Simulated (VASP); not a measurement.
Runs of VASP 6.6.1 on Os. The structure is that of space group Im-3m (No. 229), or close to it. The cells are those of the table. This isn't the form of Os at room conditions, which is hcp.

```tsv
task	cell	k mesh	smearing	gap on the mesh (eV)	pressure (GPa)	relaxed volume (Å³/atom)
single point	a = 2.639 Å, angles 109.5°, 1 atom	16 × 16 × 16	gaussian 0.1 eV	none	1.3	-
single point	a = 2.641 Å, angles 109.5°, 1 atom	16 × 16 × 16	fermi-dirac 0.15 eV	none	1.3	-
relaxation of cell and atoms	relaxed from a = 2.639 Å, angles 109.5°, 1 atom	16 × 16 × 16	fermi-dirac 0.15 eV	none	0.0	14.22
relaxation of cell and atoms	relaxed from a = 2.630 Å, angles 109.5°, 1 atom	16 × 16 × 16	gaussian 0.1 eV	none	0.0	(a)
single point	a = 2.630 Å, angles 109.5°, 1 atom	8 × 8 × 8	gaussian 0.1 eV	none	5.2	-
```

Alike in all rows: level LDA; potentials or basis VASP PAW LDA potentials, release 64 (Os); no spin polarisation; cutoff (eV) 600.

Question: Fill in the values left out.

Answer: (a) 14.19.

Caveats: some runs use coarse meshes; spin-orbit coupling is left out, which moves the levels of the heavy elements.

A k mesh can miss the band edges, and the runs leave out spin-orbit coupling on Os.

A gap of «none» marks levels without a gap at the run's occupations.

Wall-clock times: LDA single point (3 runs), 4.2 to 15 s each; LDA cell relaxation (2 runs), 32 to 69 s each. They ran on one MPI rank of Intel Xeon 8259CL. Launch command: `mpirun -np 1 vasp_std > vasp.out`. This isn't a like-for-like benchmark. The hosts were shared, so the times are rough.
